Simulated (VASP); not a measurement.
# NaSi16C16 (a cell with a defect): single point with PBE

NaSi16C16 (a cell with a defect):

```xyz
33
Lattice="6.1879 0.0000 0.0000 -3.0940 5.3589 0.0000 0.0000 0.0000 10.1288" Properties=species:S:1:pos:R:3 pbc="T T T"
Si    1.6631    0.8267    9.5804
Si   -0.0084    1.7900    4.4213
Si    0.0048   -0.0618    6.9068
Si   -0.0093    0.0028    1.9094
Si    0.0183    3.6922    9.5765
Si   -1.5605    4.4667    4.4177
Si   -1.5789    2.6935    6.9063
Si   -1.5541    2.6813    1.9092
Si    4.5452    0.8174    9.5762
Si    3.0850    1.7959    4.4178
Si    3.0974   -0.0056    6.8954
Si    3.0835    0.0036    2.0164
Si    3.1086    3.5641    9.4935
Si    1.5418    4.4674    4.4179
Si    1.5997    2.7010    6.9066
Si    1.5379    2.6821    1.9095
C     1.6083    0.8553    7.5821
C    -0.0159    1.7933    2.5293
C    -0.0022   -0.0022    5.0494
C     0.0048   -0.0037    0.0063
C     0.0190    3.6250    7.5796
C    -1.5749    4.4666    2.5379
C    -1.5494    2.6804    5.0476
C    -1.5385    2.6740    0.0082
C     4.6019    0.8439    7.5803
C     3.0778    1.8075    2.5375
C     3.0920    0.0006    5.0291
C     3.0970   -0.0020    0.1441
C     3.1133    3.5584    7.5939
C     1.5397    4.4680    2.5370
C     1.5467    2.6812    5.0494
C     1.5534    2.6767    0.0071
Na    0.0116    1.7779    8.5376
```

```yaml
Program: VASP 6.6.1
Task: single point
Functional: PBE
Potentials_or_basis: VASP PAW PBE potentials, release 64 (Si, C, Na_pv)
Cutoff: 520 eV
k_mesh: 2 × 2 × 2, shifted
Occupations: fermi-dirac, width 0.01 eV
Spin: no spin polarisation
```

* Largest force: 0.242 eV/Å

Forces on the atoms (eV/Å):
```
Si  -0.089  0.032  0.055
Si   0.117 -0.069  0.082
Si   0.095 -0.060  0.103
Si  -0.090  0.064  0.110
Si  -0.193  0.001  0.139
Si   0.124 -0.036  0.095
Si   0.013  0.007  0.069
Si  -0.090  0.064  0.098
Si  -0.096  0.146  0.150
Si   0.108 -0.079  0.087
Si   0.085 -0.046  0.138
Si  -0.096  0.073  0.103
Si  -0.075  0.042  0.093
Si   0.104 -0.051  0.085
Si   0.113 -0.029  0.100
Si  -0.091  0.073  0.116
C   -0.071  0.036 -0.095
C    0.168 -0.101 -0.115
C   -0.089  0.050 -0.089
C    0.058 -0.074 -0.058
C   -0.150  0.007 -0.083
C    0.200 -0.070 -0.114
C   -0.085  0.027 -0.051
C    0.059 -0.030 -0.143
C   -0.059  0.158 -0.085
C    0.155 -0.155 -0.102
C   -0.115  0.050 -0.131
C    0.114 -0.080 -0.121
C   -0.165  0.086 -0.132
C    0.153 -0.095 -0.085
C   -0.089  0.033 -0.093
C    0.072 -0.015 -0.073
Na  -0.093  0.040 -0.054
```

Levels at points of the mesh, in eV from the Fermi level:
| k point | band 63 | band 64 | band 65 | band 66 | band 67 | band 68 | band 69 | band 70 | band 71 | band 72 |
| --- | --- | --- | --- | --- | --- | --- | --- | --- | --- | --- |
| (0.25, 0.25, 0.25) | -1.54 | -1.29 | -1.24 | -1.06 | -0.71 | 3.37 | 3.46 | 3.71 | 3.86 | 3.96 |

It took 13 min on 1 thread of Intel(R) Xeon(R) Platinum 8488C (Sapphire Rapids) (shared host), peak memory 0.54 GiB.

Caveat: the k points lie up to 0.59 Å⁻¹ apart; the cell carries a net charge on a neutralising background, which shifts energy and pressure; the cell is charged against a uniform background, so pressure and absolute levels hang on convention.
